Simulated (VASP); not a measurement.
# TiSe2 (P-3m1) in VASP: further runs

Runs on TiSe2. Level: B3LYP. Tasks: single point.

The COD entry that gives the cell may itself be a prediction, so a difference from it is no test against experiment.

Everything below comes from runs of VASP 6.6.1. Logs are shortened: lines on timing, memory, paths and dates and some standing lists are left out, and cuts for length are marked.

## (1) The cell of the first run

The structure is trigonal, space group P-3m1 (No. 164). The conventional cell has a = 3.536 Å, b = 3.536 Å, c = 6.004 Å, α = 90.00°, β = 90.00°, γ = 120.00°. Within 3.4 Å of Se (site symmetry 3m) lie 3 Ti at 2.55 Å. Ti (site symmetry -3m) has 6 Se at 2.55 Å within 3.4 Å.

## (2) Single point, B3LYP

POSCAR reads:

```
TiSe2
1.0
    3.5360000000      0.0000000000      0.0000000000
   -1.7680000000      3.0622658278      0.0000000000
    0.0000000000      0.0000000000      6.0040000000
Se Ti
2 1
Direct
    0.6666666667      0.3333333333      0.7448000000
    0.3333333333      0.6666666667      0.2552000000
    0.0000000000      0.0000000000      0.0000000000
```

INCAR.step1 reads:

```
SYSTEM = TiSe2
ALGO = Normal
EDIFF = 1E-5
ENCUT = 400
GGA = PE
GGA_COMPAT = .FALSE.
ISIF = 2
ISMEAR = -1
LASPH = .TRUE.
LCHARG = .FALSE.
LREAL = .FALSE.
LWAVE = .TRUE.
NBANDS = 19
NELM = 120
PREC = Accurate
SIGMA = 0.05
```

INCAR.step2 reads:

```
SYSTEM = TiSe2
AEXX = 0.2
AGGAC = 0.81
AGGAX = 0.72
ALDAC = 0.19
ALGO = Normal
EDIFF = 1E-6
ENCUT = 400
GGA = B3
GGA_COMPAT = .FALSE.
ISIF = 2
ISMEAR = -1
ISTART = 1
LASPH = .TRUE.
LCHARG = .FALSE.
LHFCALC = .TRUE.
LREAL = .FALSE.
LWAVE = .FALSE.
NBANDS = 19
NELM = 120
PREC = Accurate
PRECFOCK = Normal
SIGMA = 0.05
```

KPOINTS reads:

```
k-points
0
G
  5 5 3
  0 0 0
```

Potentials or basis: VASP PAW PBE potentials, release 64 (Se, Ti_sv).

Started as:

```
cat potpaw_PBE.64/Se/POTCAR potpaw_PBE.64/Ti_sv/POTCAR > POTCAR
cp INCAR.step1 INCAR
mpirun -np 1 vasp_std > vasp.out
cp INCAR.step2 INCAR
mpirun -np 1 vasp_std > vasp.out
```

OUTCAR:

```text
SYSTEM = TiSe2
   AEXX = 0.2
   EDIFF = 1E-6
   ENCUT = 400
   GGA = B3
   ISIF = 2
   ISMEAR = -1
   ISTART = 1
   LASPH = .TRUE.
   LHFCALC = .TRUE.
   LREAL = .FALSE.
   NELM = 120
   PREC = Accurate
   PRECFOCK = Normal

 ion  position               nearest neighbor table
   1  0.667  0.333  0.745-   3 2.55   3 2.55   3 2.55
   2  0.333  0.667  0.255-   3 2.55   3 2.55   3 2.55
   3  0.000  0.000  0.000-   1 2.55   2 2.55   1 2.55   2 2.55   1 2.55   2 2.55

  LATTYP: Found a hexagonal cell.
 ALAT       =     3.5360000000
 C/A-ratio  =     1.6979638009

  Lattice vectors:

 A1 = (   3.5360000000,   0.0000000000,   0.0000000000)
 A2 = (  -1.7680000000,   3.0622658278,   0.0000000000)
 A3 = (   0.0000000000,   0.0000000000,   6.0040000000)

Analysis of symmetry for initial positions (statically):
=====================================================================
 Subroutine PRICEL returns:
 Original cell was already a primitive cell.

 Routine SETGRP: Setting up the symmetry group for a
 hexagonal supercell.

 Subroutine GETGRP returns: Found 12 space group operations
 (whereof 12 operations were pure point group operations)
 out of a pool of 24 trial point group operations.

The static configuration has the point symmetry D_3d.

Analysis of symmetry for dynamics (positions and initial velocities):
=====================================================================
 Subroutine PRICEL returns:
 Original cell was already a primitive cell.

 Routine SETGRP: Setting up the symmetry group for a
 hexagonal supercell.

 Subroutine GETGRP returns: Found 12 space group operations
 (whereof 12 operations were pure point group operations)
 out of a pool of 24 trial point group operations.

The dynamic configuration has the point symmetry D_3d.

 Subroutine INISYM returns: Found 12 space group operations
 (whereof 12 operations are pure point group operations),
 and found     1 'primitive' translations

----------------------------------------------------------------------------------------

[... 80 lines left out ...]
   NELM   =    120;   NELMIN=  2; NELMDL=  0     # of ELM steps
   EDIFF  = 0.1E-05   stopping-criterion for ELM
   LREAL  =      F    real-space projection
   EDIFFG = 0.1E-04   stopping-criterion for IOM
   NSW    =      0    number of steps for IOM
   IBRION =     -1    ionic relax: 0-MD 1-quasi-New 2-CG
   NFREE  =      0    steps in history (QN), initial steepest desc. (CG)
   ISIF   =      2    stress and relaxation
   ISYM   =      3    0-nonsym 1-usesym 2-fastsym
   POTIM  = 0.5000    time-step for ionic-motion
   TEBEG  =    0.0;   TEEND  =   0.0 temperature during run
   PSTRESS=    0.0 pullay stress
   NELECT =      24.0000    total number of electrons
   NUPDOWN=      -1.0000    fix difference up-down
   EMIN   =  10.00;   EMAX   =-10.00  energy-range for DOS
   EFERMI =   0.00;   METHOD = LEGACY
   ISMEAR =    -1;   SIGMA  =   0.05  broadening in eV -4-tet -1-fermi 0-gaus
   EFERMI_NEDOS =   21; number of points for ismear=-14 and -15
   IALGO  =     38    algorithm
   IMIX   =      1    mixing-type and parameters
     AMIX     =   0.40;   BMIX     =  1.00
     AMIX_MAG =   1.60;   BMIX_MAG =  1.00
  volume/ion in A,a.u.               =      21.67       146.24
  Fermi-wavevector in a.u.,A,eV,Ry     =   1.174393  2.219280 18.765127  1.379198
  Thomas-Fermi vector in A             =   2.310790
   LORBIT       =      0    0 simple, 1 ext, 2 COOP (PROOUT), +10 PAW based schemes
   GGA     = B3    functional components
   LHFCALC =     T    Hartree Fock is set to
   PRECFOCK=normal    Normal, Fast or Accurate (Low or Medium for compatibility)
   ENCUT4O =  -1.0   cutoff for four orbital integrals eV
   NKREDX  =     1    reduce k-point grid by
   NKREDY  =     1    reduce k-point grid by
   NKREDZ  =     1    reduce k-point grid by
   AEXX    =    0.2000 exact exchange contribution
   HFSCREEN=    0.0000 screening length (either q_TF or 0.3 A-1)
   HFSCREENC=   0.0000 screening length for correlation (either q_TF or 0.3 A-1)
   ENCUTFOCK=  -1.0 apply spherical cutoff to Coloumb kernel
   IVDW    =     0    specifies the selected vdW correction
   LEPSILON=     F    determine dielectric tensor
   LRPA    =     F    only Hartree local field effects (RPA)
 non-spin polarized calculation
  energy-cutoff  :      400.00
  volume of cell :       65.01
 maximum number of plane-waves:      1192
 NGX is ok and might be reduce to    24
  NGX = 18; NGY = 18; NGZ = 30

 number of electron      24.0000011 magnetization

 Free energy of the ion-electron system (eV)
  ---------------------------------------------------
  ext. energy  EPLUGINS =         0.00000000
  ---------------------------------------------------
  free energy    TOTEN  =       -21.15381725 eV

  energy without entropy =      -21.14842398  energy(sigma->0) =      -21.15112061

 E-fermi :   5.1961     XC(G=0):  -7.9464

 val. band max:        4.7935640675   @ k =   0.0000   0.0000   0.3333
 cond. band min:       5.2322980691   @ k =   0.0000   0.4000   0.3333
 fundamental gap:      0.4387340015
 Fermi energy:         5.1961393069

 k-point     1 :       0.0000    0.0000    0.0000
  band No.  band energies     occupation
      1     -57.1209      2.00000
      2     -32.1838      2.00000
      3     -32.1532      2.00000
      4     -32.1532      2.00000
      5     -10.7124      2.00000
      6      -9.1637      2.00000
[... 241 lines left out ...]
      6      -8.8019      2.00000
[... 11 lines left out ...]
     18      12.1263      0.00000
     19      13.4967      0.00000

------------------------ aborting loop because EDIFF is reached ----------------------------------------

  FORCE on cell =-STRESS in cart. coord.  units (eV):
  Direction    XX          YY          ZZ          XY          YZ          ZX
  --------------------------------------------------------------------------------------
  -------------------------------------------------------------------------------------
  Total        1.8256508      1.8256508      1.2122003      0.0000000      0.0000000      0.0000000
  in kB       44.9917058     44.9917058     29.8737097      0.0000000      0.0000000      0.0000000
  external PRESSURE =      39.9523738 kB  Pullay stress =       0.0000000 kB

 VOLUME and BASIS-vectors are now :
 -----------------------------------------------------------------------------
  energy-cutoff  :      400.00
  volume of cell :       65.01
      direct lattice vectors                 reciprocal lattice vectors
     3.536000000  0.000000000  0.000000000     0.282805430  0.163277791  0.000000000
    -1.768000000  3.062265828  0.000000000     0.000000000  0.326555582  0.000000000
     0.000000000  0.000000000  6.004000000     0.000000000  0.000000000  0.166555630

 POSITION                                       TOTAL-FORCE (eV/Angst)
 -----------------------------------------------------------------------------------
      1.76800      1.02076      4.47178         0.000000      0.000000      0.152221
     -0.00000      2.04151      1.53222        -0.000000     -0.000000     -0.152221
      0.00000      0.00000      0.00000        -0.000000      0.000000     -0.000000
 -----------------------------------------------------------------------------------
    total drift:                                0.000000     -0.000000      0.000000

  FREE ENERGIE OF THE ION-ELECTRON SYSTEM (eV)
  ---------------------------------------------------
  free  energy   TOTEN  =       -21.1538172526 eV

  energy  without entropy=      -21.1484239763  energy(sigma->0) =      -21.15112061
```

OUTCAR.step1:

```text
SYSTEM = TiSe2
   EDIFF = 1E-5
   ENCUT = 400
   GGA = PE
   ISIF = 2
[... 476 lines left out ...]
      1.76800      1.02076      4.47178        -0.000000      0.000000     -0.156459
     -0.00000      2.04151      1.53222         0.000000     -0.000000      0.156459
      0.00000      0.00000      0.00000        -0.000000      0.000000      0.000000
 -----------------------------------------------------------------------------------
    total drift:                               -0.000000     -0.000000      0.000000

  FREE ENERGIE OF THE ION-ELECTRON SYSTEM (eV)
  ---------------------------------------------------
  free  energy   TOTEN  =       -18.1411909631 eV

  energy  without entropy=      -18.1315265331  energy(sigma->0) =      -18.13635875
```

OSZICAR.step1:

```text
N       E                     dE             d eps       ncg     rms          rms(c)
DAV:   1     0.180424278185E+03    0.18042E+03   -0.98164E+03   456   0.103E+03
DAV:   2    -0.411279628669E+01   -0.18454E+03   -0.17783E+03   500   0.291E+02
DAV:   3    -0.206075179783E+02   -0.16495E+02   -0.16003E+02   655   0.861E+01
DAV:   4    -0.212034141016E+02   -0.59590E+00   -0.59400E+00   592   0.141E+01
DAV:   5    -0.212186248832E+02   -0.15211E-01   -0.15204E-01   639   0.224E+00    0.123E+01
DAV:   6    -0.198852140630E+02    0.13334E+01   -0.33522E+01   514   0.412E+01    0.114E+01
DAV:   7    -0.184326056360E+02    0.14526E+01   -0.23035E+01   574   0.312E+01    0.503E+00
DAV:   8    -0.182017716963E+02    0.23083E+00   -0.29733E+00   505   0.126E+01    0.216E+00
DAV:   9    -0.181409971050E+02    0.60775E-01   -0.37055E-01   532   0.445E+00    0.489E-01
DAV:  10    -0.181414360904E+02   -0.43899E-03   -0.23187E-02   550   0.107E+00    0.243E-01
DAV:  11    -0.181419253983E+02   -0.48931E-03   -0.11455E-02   615   0.725E-01    0.202E-01
DAV:  12    -0.181411846911E+02    0.74071E-03   -0.34537E-03   588   0.409E-01    0.360E-02
DAV:  13    -0.181412002539E+02   -0.15563E-04   -0.63905E-05   507   0.650E-02    0.232E-02
DAV:  14    -0.181411909631E+02    0.92908E-05   -0.44107E-05   436   0.464E-02
   1 F= -.18141191E+02 E0= -.18136359E+02  d E =-.966443E-02
```

It took 10 min on 1 thread of Intel Xeon 6975P-C (Granite Rapids), shared host; peak memory 0.17 GiB.

What came out:

```
Free energy            : -21.1538 eV
Pressure               : 4.0 GPa
Largest force          : 0.152 eV/Å
Band gap on the k mesh : zero (band 12 reaches 5.40 eV, above the bottom of band 13 at 5.23 eV)
```

Forces in eV/Å, atoms in the order of the input:
```
Se   0.000  0.000  0.152
Se   0.000  0.000 -0.152
Ti   0.000  0.000  0.000
```

Stress tensor (GPa, compression positive):
```
4.50 0.00 0.00
0.00 4.50 0.00
0.00 0.00 2.99
```

Levels at points of the mesh, in eV from the Fermi level:
```
           k point  band 9  band 10  band 11  band 12  band 13  band 14  band 15  band 16
(0.00, 0.00, 0.00)   -3.52    -0.59     0.21     0.21     0.68     0.68     1.03     3.57
```

Caveat: the k points lie up to 0.41 Å⁻¹ apart; the PAW data sets were made with another functional, which shifts forces and pressure a little; this functional lacks dispersion, which binds the layers, so the pressure and a relaxed spacing across them are unreliable.

## (3) Single point, B3LYP

This run uses another cell than the first one, of 34.14 Å³/atom, 1.575 times its volume.

POSCAR reads:

```
TiSe2
1.0
    3.6449360278      0.0000000000      0.0000000000
   -1.8224680139      3.1566071953      0.0000000000
    0.0000000000      0.0000000000      8.9020473927
Se Ti
2 1
Direct
    0.6666666667      0.3333333333      0.8321701334
    0.3333333333      0.6666666667      0.1678298666
    0.0000000000      0.0000000000      0.0000000000
```

INCAR.step1 reads:

```
ALGO     = Normal         # electronic algorithm
EDIFF    = 1E-5           # SCF threshold, eV
ENCUT    = 400            # plane-wave cutoff, eV
GGA      = PE             # functional
GGA_COMPAT= F            
ISIF     = 2              # what is computed and relaxed
ISMEAR   = -1             # smearing method
LASPH    = T              # aspherical terms in the spheres
LCHARG   = F              # write CHGCAR
LREAL    = F              # projectors in reciprocal space
LWAVE    = T              # write WAVECAR
NBANDS   = 19             # bands
NELM     = 120            # most SCF steps
PREC     = Accurate       # precision mode
SIGMA    = 0.05           # smearing width, eV
```

INCAR.step2 reads:

```
AEXX     = 0.2            # exact-exchange fraction
AGGAC    = 0.81         
AGGAX    = 0.72         
ALDAC    = 0.19         
ALGO     = Normal         # electronic algorithm
EDIFF    = 1E-6           # SCF threshold, eV
ENCUT    = 400            # plane-wave cutoff, eV
GGA      = B3             # functional
GGA_COMPAT= F            
ISIF     = 2              # what is computed and relaxed
ISMEAR   = -1             # smearing method
ISTART   = 1            
LASPH    = T              # aspherical terms in the spheres
LCHARG   = F              # write CHGCAR
LHFCALC  = T              # exact exchange
LREAL    = F              # projectors in reciprocal space
LWAVE    = F              # write WAVECAR
NBANDS   = 19             # bands
NELM     = 120            # most SCF steps
PREC     = Accurate       # precision mode
PRECFOCK = Normal       
SIGMA    = 0.05           # smearing width, eV
```

KPOINTS reads:

```
k-points
0
Gamma
  5 5 3
```

Potentials or basis: VASP PAW PBE potentials, release 64 (Se, Ti_sv).

Started as:

```
cat potpaw_PBE.64/Se/POTCAR potpaw_PBE.64/Ti_sv/POTCAR > POTCAR
cp INCAR.step1 INCAR
mpirun -np 1 vasp_std > vasp.out
cp INCAR.step2 INCAR
mpirun -np 1 vasp_std > vasp.out
```

Wall time 14 min (1 thread of Intel Xeon 6975P-C (Granite Rapids), shared host); peak memory 0.2 GiB.

The run converged. Its results:

```yaml
Free_energy: -21.3309 eV
Pressure: -0.1 GPa
Largest_force: 0.016 eV/Å
Band_gap_on_the_k_mesh: 0.94 eV, indirect (least direct gap 1.11 eV)
```

Forces on the atoms (eV/Å):
```
Se   0.000  0.000 -0.016
Se   0.000  0.000  0.016
Ti   0.000  0.000  0.000
```

Levels at points of the mesh, in eV from the valence-band top:
| k point | band 8 | band 9 | band 10 | band 11 | band 12 | band 13 | band 14 | band 15 | band 16 | band 17 |
| --- | --- | --- | --- | --- | --- | --- | --- | --- | --- | --- |
| (0.00, 0.00, 0.00) | -3.10 | -3.10 | -1.43 | 0.00 | 0.00 | 1.11 | 1.11 | 1.82 | 4.14 | 4.14 |

Caveat: the PAW data sets were made with another functional, which shifts forces and pressure a little. A k mesh can miss the band edges.
